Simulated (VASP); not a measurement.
# TiO3 (Pmmn) in VASP: a series of runs

Runs on TiO3. Level: PBE. Tasks: single point, relaxation of cell and atoms.

Everything below comes from runs of VASP 6.6.1. Logs are shortened: lines on timing, memory, paths and dates and some standing lists are left out, and cuts for length are marked.

### Step 1. The cell of the first run

The structure is orthorhombic, space group Pmmn (No. 59). The conventional cell has a = 2.953 Å, b = 4.006 Å, c = 7.680 Å, α = 90.00°, β = 90.00°, γ = 90.00°. Within 2.7 Å of Ti (site symmetry mm2) lie 8 O at 2.02 to 2.14 Å. O (site symmetry m) has 1 O at 1.44 Å within 1.9 Å. O (site symmetry mm2) has 4 Ti at 2.02 to 2.14 Å and 10 O at 2.57 to 2.75 Å within 2.8 Å.

### Step 2. Single point, PBE

INCAR reads:

```
SYSTEM = TiO3
  ALGO = Normal
  EDIFF = 1E-7
  ENCUT = 520
  GGA = PE
  ISIF = 2
  ISMEAR = 0
  LASPH = .True.
  LCHARG = .False.
  LREAL = .False.
  LWAVE = .False.
  NBANDS = 40
  NELM = 100
  PREC = Accurate
  SIGMA = 0.1
```

KPOINTS reads:

```
k-points
0
Gamma
  4 4 4
  0 0 0
```

POSCAR reads:

```
TiO3
1.0
    2.9534111157      0.0000000000      0.0000000000
    0.0000000000      4.0060945833      0.0000000000
    0.0000000000      0.0000000000      7.6795422004
Ti O
2 6
Direct
    0.0000000000      0.0000000000      0.6380670669
    0.5000000000      0.5000000000      0.3619329331
    0.0000000000      0.3198013974      0.2072331903
    0.0000000000      0.6801986026      0.2072331903
    0.5000000000      0.8198013974      0.7927668097
    0.5000000000      0.1801986026      0.7927668097
    0.5000000000      0.0000000000      0.4587473486
    0.0000000000      0.5000000000      0.5412526514
```

Potentials or basis: VASP PAW PBE potentials, release 64 (Ti_sv, O).

On the command line:

```
> cat potpaw_PBE.64/Ti_sv/POTCAR potpaw_PBE.64/O/POTCAR > POTCAR
> mpirun -np 1 vasp_std > vasp.out
```

OUTCAR:

```text
SYSTEM = TiO3
   EDIFF = 1E-7
   ENCUT = 520
   GGA = PE
   ISIF = 2
   ISMEAR = 0
   LASPH = .True.
   LREAL = .False.
   NELM = 100
   PREC = Accurate

 ion  position               nearest neighbor table
   1  0.000  0.000  0.638-   7 2.02   7 2.02   5 2.03   5 2.03   6 2.03   6 2.03   8 2.14   8 2.14

   2  0.500  0.500  0.362-   8 2.02   8 2.02   3 2.03   3 2.03   4 2.03   4 2.03   7 2.14   7 2.14

   3  0.000  0.320  0.207-   4 1.44   2 2.03   2 2.03
   4  0.000  0.680  0.207-   3 1.44   2 2.03   2 2.03
   5  0.500  0.820  0.793-   6 1.44   1 2.03   1 2.03
   6  0.500  0.180  0.793-   5 1.44   1 2.03   1 2.03
   7  0.500  0.000  0.459-   1 2.02   1 2.02   2 2.14   2 2.14
   8  0.000  0.500  0.541-   2 2.02   2 2.02   1 2.14   1 2.14

  LATTYP: Found a simple orthorhombic cell.
 ALAT       =     2.9534111157
 B/A-ratio  =     1.3564297100
 C/A-ratio  =     2.6002279735

  Lattice vectors:

 A1 = (   2.9534111157,   0.0000000000,   0.0000000000)
 A2 = (   0.0000000000,   4.0060945833,   0.0000000000)
 A3 = (   0.0000000000,   0.0000000000,   7.6795422004)

Analysis of symmetry for initial positions (statically):
=====================================================================
 Subroutine PRICEL returns:
 Original cell was already a primitive cell.

 Routine SETGRP: Setting up the symmetry group for a
 simple orthorhombic supercell.

 Subroutine GETGRP returns: Found  8 space group operations
 (whereof  4 operations were pure point group operations)
 out of a pool of  8 trial point group operations.

The static configuration has the point symmetry C_2v.
 The point group associated with its full space group is D_2h.

Analysis of symmetry for dynamics (positions and initial velocities):
=====================================================================
 Subroutine PRICEL returns:
 Original cell was already a primitive cell.

 Routine SETGRP: Setting up the symmetry group for a
 simple orthorhombic supercell.

 Subroutine GETGRP returns: Found  8 space group operations
 (whereof  4 operations were pure point group operations)
 out of a pool of  8 trial point group operations.

The dynamic configuration has the point symmetry C_2v.
 The point group associated with its full space group is D_2h.

 Subroutine INISYM returns: Found  8 space group operations
 (whereof  4 operations are pure point group operations),
 and found     1 'primitive' translations

----------------------------------------------------------------------------------------

                                     Primitive cell

  volume of cell :      90.8616

  direct lattice vectors                    reciprocal lattice vectors
     2.953411116  0.000000000  0.000000000     0.338591534  0.000000000  0.000000000
     0.000000000  4.006094583  0.000000000     0.000000000  0.249619668  0.000000000
     0.000000000  0.000000000  7.679542200     0.000000000  0.000000000  0.130216095

  length of vectors
     2.953411116  4.006094583  7.679542200     0.338591534  0.249619668  0.130216095

  position of ions in fractional coordinates (direct lattice)
     0.000000000  0.000000000  0.638067067
     0.500000000  0.500000000  0.361932933
     0.000000000  0.319801397  0.207233190
     0.000000000  0.680198603  0.207233190
     0.500000000  0.819801397  0.792766810
     0.500000000  0.180198603  0.792766810
     0.500000000  0.000000000  0.458747349
     0.000000000  0.500000000  0.541252651

  ion indices of the primitive-cell ions
   primitive index   ion index
                 1           1
                 2           2
                 3           3
                 4           4
                 5           5
                 6           6
                 7           7
                 8           8

----------------------------------------------------------------------------------------

 KPOINTS: k-points

Automatic generation of k-mesh.
 Grid dimensions read from file:
 generate k-points for:    4    4    4

 Generating k-lattice:

  Cartesian coordinates                     Fractional coordinates (reciprocal lattice)
     0.084647883  0.000000000  0.000000000     0.250000000  0.000000000  0.000000000
     0.000000000  0.062404917  0.000000000     0.000000000  0.250000000  0.000000000
     0.000000000  0.000000000  0.032554024     0.000000000  0.000000000  0.250000000

  Length of vectors
     0.084647883  0.062404917  0.032554024

  Shift w.r.t. Gamma in fractional coordinates (k-lattice)
     0.000000000  0.000000000  0.000000000

 Subroutine IBZKPT returns following result:
 ===========================================

 Found     27 irreducible k-points:

 Following reciprocal coordinates:
            Coordinates               Weight
  0.000000  0.000000  0.000000      1.000000
  0.250000  0.000000  0.000000      2.000000
  0.500000  0.000000  0.000000      1.000000
  0.000000  0.250000  0.000000      2.000000
  0.250000  0.250000  0.000000      4.000000
  0.500000  0.250000  0.000000      2.000000
[... 16 lines left out ...]
  0.250000  0.250000  0.500000      4.000000
  0.500000  0.250000  0.500000      2.000000
 [... further k-points ...]
   k-points           NKPTS =     27   k-points in BZ     NKDIM =     27   number of bands    NBANDS=     40
   number of dos      NEDOS =    301   number of ions     NIONS =      8
   total plane-waves  NPLWV =  43200
   dimension x,y,z NGX =    24 NGY =   30 NGZ =   60
   dimension x,y,z NGXF=    48 NGYF=   60 NGZF=  120
   ions per type =               2   6
   NGX,Y,Z   is equivalent  to a cutoff of  13.51, 12.45, 12.99 a.u.
   NGXF,Y,Z  is equivalent  to a cutoff of  27.02, 24.90, 25.98 a.u.
 SYSTEM =  TiO3
   PREC   = accura    normal or accurate (medium, high low for compatibility)
   ISTART =      0    job   : 0-new  1-cont  2-samecut
   ICHARG =      2    charge: 1-file 2-atom 10-const
   ISPIN  =      1    spin polarized calculation?
   LNONCOLLINEAR =      F non collinear calculations
   LSORBIT =      F    spin-orbit coupling
   LASPH  =      T    aspherical Exc in radial PAW
   ENCUT  =  520.0 eV  38.22 Ry    6.18 a.u.   5.49  7.45 14.28*2*pi/ulx,y,z
   NELM   =    100;   NELMIN=  2; NELMDL= -5     # of ELM steps
   EDIFF  = 0.1E-06   stopping-criterion for ELM
   LREAL  =      F    real-space projection
   EDIFFG = 0.1E-05   stopping-criterion for IOM
   NSW    =      0    number of steps for IOM
   IBRION =     -1    ionic relax: 0-MD 1-quasi-New 2-CG
   NFREE  =      0    steps in history (QN), initial steepest desc. (CG)
   ISIF   =      2    stress and relaxation
   ISYM   =      2    0-nonsym 1-usesym 2-fastsym
   POTIM  = 0.5000    time-step for ionic-motion
   TEBEG  =    0.0;   TEEND  =   0.0 temperature during run
   PSTRESS=    0.0 pullay stress
   NELECT =      60.0000    total number of electrons
   NUPDOWN=      -1.0000    fix difference up-down
   EMIN   =  10.00;   EMAX   =-10.00  energy-range for DOS
   EFERMI =   0.00;   METHOD = LEGACY
   ISMEAR =     0;   SIGMA  =   0.10  broadening in eV -4-tet -1-fermi 0-gaus
   EFERMI_NEDOS =   21; number of points for ismear=-14 and -15
   IALGO  =     38    algorithm
   IMIX   =      4    mixing-type and parameters
     AMIX     =   0.40;   BMIX     =  1.00
     AMIX_MAG =   1.60;   BMIX_MAG =  1.00
  volume/ion in A,a.u.               =      11.36        76.65
  Fermi-wavevector in a.u.,A,eV,Ry     =   1.425602  2.693998 27.651697  2.032342
  Thomas-Fermi vector in A             =   2.545969
   LORBIT       =      0    0 simple, 1 ext, 2 COOP (PROOUT), +10 PAW based schemes
   GGA     = PE    functional components
   LHFCALC =     F    Hartree Fock is set to
   AEXX    =    0.0000 exact exchange contribution
   IVDW    =     0    specifies the selected vdW correction
   LEPSILON=     F    determine dielectric tensor
   LRPA    =     F    only Hartree local field effects (RPA)
 non-spin polarized calculation
 Gauss-broadening in eV      SIGMA  =   0.10
  energy-cutoff  :      520.00
  volume of cell :       90.86
 maximum number of plane-waves:      2467
 NGX is ok and might be reduce to    24

 number of electron      59.9999983 magnetization

 Free energy of the ion-electron system (eV)
  ---------------------------------------------------
  ext. energy  EPLUGINS =         0.00000000
  ---------------------------------------------------
  free energy    TOTEN  =       -62.41451588 eV

  energy without entropy =      -62.41451588  energy(sigma->0) =      -62.41451588

 E-fermi :   3.0048     XC(G=0): -10.2522

 val. band max:        2.5606602250   @ k =   0.0000   0.0000   0.5000
 cond. band min:       4.9157479700   @ k =   0.0000   0.2500   0.0000
 fundamental gap:      2.3550877449
 Fermi energy:         3.0048364015

 k-point     1 :       0.0000    0.0000    0.0000
  band No.  band energies     occupation
      1     -54.1024      2.00000
      2     -54.0790      2.00000
      3     -30.6162      2.00000
      4     -30.4847      2.00000
      5     -30.2657      2.00000
      6     -30.2295      2.00000
[... 32 lines left out ...]
     39       7.7964      0.00000
     40       8.3062      0.00000

 k-point     2 :       0.2500    0.0000    0.0000
  band No.  band energies     occupation
      1     -54.0771      2.00000
      2     -54.0605      2.00000
      3     -30.5727      2.00000
      4     -30.5260      2.00000
      5     -30.5076      2.00000
      6     -30.3881      2.00000
[... 32 lines left out ...]
     39       7.7588      0.00000
     40       7.8982      0.00000

 k-point     3 :       0.5000    0.0000    0.0000
  band No.  band energies     occupation
      1     -54.0468      2.00000
      2     -54.0468      2.00000
      3     -30.7842      2.00000
      4     -30.7842      2.00000
      5     -30.3978      2.00000
      6     -30.3978      2.00000
[... 32 lines left out ...]
     39       8.0875      0.00000
     40       8.0875      0.00000

 k-point     4 :       0.0000    0.2500    0.0000
  band No.  band energies     occupation
      1     -54.0986      2.00000
      2     -54.0820      2.00000
      3     -30.6024      2.00000
      4     -30.5109      2.00000
      5     -30.2599      2.00000
      6     -30.2343      2.00000
[... 32 lines left out ...]
     39       7.9390      0.00000
     40       7.9465      0.00000
[... 772 lines left out ...]
     39       7.9272      0.00000
     40       7.9460      0.00000

 k-point    23 :       0.2500    0.2500    0.5000
  band No.  band energies     occupation
      1     -54.0743      2.00000
      2     -54.0625      2.00000
      3     -30.5631      2.00000
      4     -30.5227      2.00000
      5     -30.5051      2.00000
      6     -30.4148      2.00000
[... 32 lines left out ...]
     39       7.6554      0.00000
     40       7.6597      0.00000

 k-point    24 :       0.5000    0.2500    0.5000
  band No.  band energies     occupation
      1     -54.0464      2.00000
      2     -54.0464      2.00000
      3     -30.7822      2.00000
      4     -30.7822      2.00000
      5     -30.4001      2.00000
      6     -30.4001      2.00000
[... 32 lines left out ...]
     39       8.0963      0.00000
     40       8.0964      0.00000

 [... further k-points ...]
[... 5 lines left out ...]
  --------------------------------------------------------------------------------------
  -------------------------------------------------------------------------------------
  Total        0.5420437      0.9127388      0.4322395      0.0000000      0.0000000      0.0000000
  in kB        9.5579425     16.0944689      7.6217486      0.0000000      0.0000000      0.0000000
  external PRESSURE =      11.0913866 kB  Pullay stress =       0.0000000 kB

 VOLUME and BASIS-vectors are now :
 -----------------------------------------------------------------------------
  energy-cutoff  :      520.00
  volume of cell :       90.86
      direct lattice vectors                 reciprocal lattice vectors
     2.953411116  0.000000000  0.000000000     0.338591534  0.000000000  0.000000000
     0.000000000  4.006094583  0.000000000     0.000000000  0.249619668  0.000000000
     0.000000000  0.000000000  7.679542200     0.000000000  0.000000000  0.130216095

 POSITION                                       TOTAL-FORCE (eV/Angst)
 -----------------------------------------------------------------------------------
      0.00000      0.00000      4.90006         0.000000     -0.000000     -0.055327
      1.47671      2.00305      2.77948         0.000000     -0.000000      0.055327
      0.00000      1.28115      1.59146         0.000000     -0.331392     -0.059875
      0.00000      2.72494      1.59146         0.000000      0.331392     -0.059875
      1.47671      3.28420      6.08809         0.000000     -0.331392      0.059875
      1.47671      0.72189      6.08809         0.000000      0.331392      0.059875
      1.47671      0.00000      3.52297         0.000000     -0.000000     -0.032479
      0.00000      2.00305      4.15657         0.000000     -0.000000      0.032479
 -----------------------------------------------------------------------------------
    total drift:                                0.000000      0.000000      0.000000

  FREE ENERGIE OF THE ION-ELECTRON SYSTEM (eV)
  ---------------------------------------------------
  free  energy   TOTEN  =       -62.4145158827 eV

  energy  without entropy=      -62.4145158827  energy(sigma->0) =      -62.41451588
```

Run time: 1.7 min. Hardware: 1 thread of AMD EPYC 7R13 (Zen 3), shared host; peak memory 0.21 GiB.

Results:

| Property | Result |
| --- | --- |
| Free energy | -62.4145 eV |
| Pressure | 1.1 GPa |
| Largest force | 0.337 eV/Å |
| Band gap on the k mesh | 2.35 eV (least direct gap 2.41 eV) |

Forces in eV/Å, atoms in the order of the input:
```
Ti   0.000  0.000 -0.055
Ti   0.000  0.000  0.055
O    0.000 -0.331 -0.060
O    0.000  0.331 -0.060
O    0.000 -0.331  0.060
O    0.000  0.331  0.060
O    0.000  0.000 -0.032
O    0.000  0.000  0.032
```

Stress tensor (GPa, compression positive):
```
0.96 0.00 0.00
0.00 1.61 0.00
0.00 0.00 0.76
```

Levels at points of the mesh, in eV from the valence-band top:
| k point | band 26 | band 27 | band 28 | band 29 | band 30 | band 31 | band 32 | band 33 | band 34 | band 35 |
| --- | --- | --- | --- | --- | --- | --- | --- | --- | --- | --- |
| (0.00, 0.00, 0.00) | -0.89 | -0.78 | -0.67 | -0.22 | -0.06 | 2.38 | 2.45 | 3.67 | 3.86 | 3.89 |
| (0.50, 0.00, 0.00) | -2.08 | -1.62 | -1.62 | -0.67 | -0.67 | 3.25 | 3.25 | 3.90 | 3.90 | 4.38 |
| (0.00, 0.50, 0.00) | -2.34 | -0.69 | -0.69 | -0.34 | -0.34 | 2.37 | 2.37 | 3.18 | 3.18 | 4.21 |
| (0.50, 0.50, 0.00) | -2.17 | -1.74 | -1.74 | -0.77 | -0.77 | 3.28 | 3.28 | 4.01 | 4.01 | 4.04 |
| (0.00, 0.00, 0.50) | -0.88 | -0.80 | -0.67 | -0.27 | 0.00 | 2.41 | 2.42 | 3.65 | 3.82 | 3.90 |
| (0.50, 0.00, 0.50) | -2.09 | -1.66 | -1.66 | -0.64 | -0.64 | 3.25 | 3.25 | 3.90 | 3.90 | 4.37 |
| (0.00, 0.50, 0.50) | -2.25 | -0.70 | -0.70 | -0.44 | -0.44 | 2.38 | 2.38 | 3.16 | 3.16 | 4.22 |
| (0.50, 0.50, 0.50) | -2.17 | -1.73 | -1.73 | -0.79 | -0.79 | 3.27 | 3.27 | 4.01 | 4.01 | 4.04 |

Caveat: the k points lie up to 0.53 Å⁻¹ apart. A k mesh can miss the band edges.

### Step 3. Relaxation of cell and atoms, PBE

This run uses another cell than the first one, of 8.82 Å³/atom.

INCAR reads:

```
SYSTEM = TiO3
  PREC = Accurate
  ENCUT = 600
  EDIFF = 1E-7
  ISMEAR = 0
  SIGMA = 0.1
  LREAL = .FALSE.
  LASPH = .TRUE.
  NELM = 100
  ALGO = Normal
  ISIF = 3
  LWAVE = .FALSE.
  LCHARG = .FALSE.
  GGA = PE
  IBRION = 2
  NSW = 90
  EDIFFG = -0.04
```

KPOINTS reads:

```
regular mesh
0
G
  4 4 4
  0 0 0
```

POSCAR reads:

```
TiO3
1.0
    3.7776230927      0.0000000000      0.0000000000
    0.0000000000      4.6989731565      0.0000000000
    0.0000000000      0.0000000000      3.9752434591
Ti O
2 6
Direct
    0.0000000000      0.0000000000      0.6700000000
    0.5000000000      0.5000000000      0.3300000000
    0.0000000000      0.2500000000      0.1670000000
    0.0000000000      0.7500000000      0.1670000000
    0.5000000000      0.7500000000      0.8330000000
    0.5000000000      0.2500000000      0.8330000000
    0.5000000000      0.0000000000      0.3300000000
    0.0000000000      0.5000000000      0.6700000000
```

Potentials or basis: VASP PAW PBE potentials, release 64 (Ti_sv, O).

On the command line:

```
> cat potpaw_PBE.64/Ti_sv/POTCAR potpaw_PBE.64/O/POTCAR > POTCAR
> mpirun -np 1 vasp_std > vasp.out
```

It took 32 min on 1 thread of AMD EPYC 7R13 (Zen 3), shared host; peak memory 0.21 GiB.

It converged, with:

* Free energy: -58.9674 eV
* Relaxed volume: 8.52 Å³/atom
* Relaxed cell: a = 3.733 Å, b = 3.566 Å, c = 5.120 Å, α = 90.00°, β = 90.00°, γ = 90.00°
* Space group after relaxing (to 0.1 Å): Pmmn (No. 59)
* Pressure after relaxing: -0.1 GPa
* Largest force after relaxing: 0.015 eV/Å
* Band gap on the k mesh: 1.15 eV (least direct gap 1.46 eV)

Forces in eV/Å, atoms in the order of the input:
```
Ti   0.000  0.000 -0.015
Ti   0.000  0.000  0.015
O    0.000 -0.007 -0.003
O    0.000  0.007 -0.003
O    0.000 -0.007  0.003
O    0.000  0.007  0.003
O    0.000  0.000 -0.003
O    0.000  0.000  0.003
```

Stress tensor (GPa, compression positive):
```
 0.15  0.00  0.00
 0.00 -0.13  0.00
 0.00  0.00 -0.17
```

Final structure:
```xyz
8
Lattice="3.7328 0.0000 0.0000 0.0000 3.5659 0.0000 0.0000 0.0000 5.1200" Properties=species:S:1:pos:R:3 pbc="T T T"
Ti    3.7328    0.0000    3.7408
Ti    1.8664    1.7829    1.3791
O     0.0000    0.7058    0.6722
O     0.0000    2.8601    0.6722
O     1.8664    2.4887    4.4478
O     1.8664    1.0771    4.4478
O     1.8664    0.0000    2.2412
O     3.7328    1.7829    2.8788
```

Levels at points of the mesh, in eV from the valence-band top:
| k point | band 26 | band 27 | band 28 | band 29 | band 30 | band 31 | band 32 | band 33 | band 34 | band 35 |
| --- | --- | --- | --- | --- | --- | --- | --- | --- | --- | --- |
| (0.00, 0.00, 0.00) | -2.69 | -1.44 | -1.19 | -1.02 | -0.81 | 1.29 | 1.59 | 2.17 | 2.64 | 2.96 |
| (0.50, 0.00, 0.00) | -2.25 | -2.05 | -2.05 | -0.21 | -0.21 | 1.48 | 1.48 | 1.76 | 1.76 | 2.10 |
| (0.00, 0.50, 0.00) | -3.54 | -1.68 | -1.68 | -1.12 | -1.12 | 1.30 | 1.30 | 1.73 | 1.73 | 2.44 |
| (0.50, 0.50, 0.00) | -2.71 | -2.03 | -2.03 | -1.26 | -1.26 | 1.15 | 1.15 | 2.06 | 2.06 | 2.21 |
| (0.00, 0.00, 0.50) | -2.85 | -1.67 | -1.61 | -1.30 | -1.20 | 1.42 | 1.76 | 2.26 | 2.47 | 2.70 |
| (0.50, 0.00, 0.50) | -2.78 | -2.18 | -2.18 | -0.40 | -0.40 | 1.61 | 1.61 | 2.00 | 2.00 | 2.17 |
| (0.00, 0.50, 0.50) | -3.08 | -2.00 | -2.00 | -1.96 | -1.96 | 1.82 | 1.82 | 1.83 | 1.83 | 2.02 |
| (0.50, 0.50, 0.50) | -2.56 | -2.36 | -2.36 | -1.09 | -1.09 | 1.28 | 1.28 | 1.81 | 1.81 | 2.38 |

Caveat: a cell axis changed by over 15 % at a fixed basis, so the end point is rough.

(Continued in part 2 of 2.)
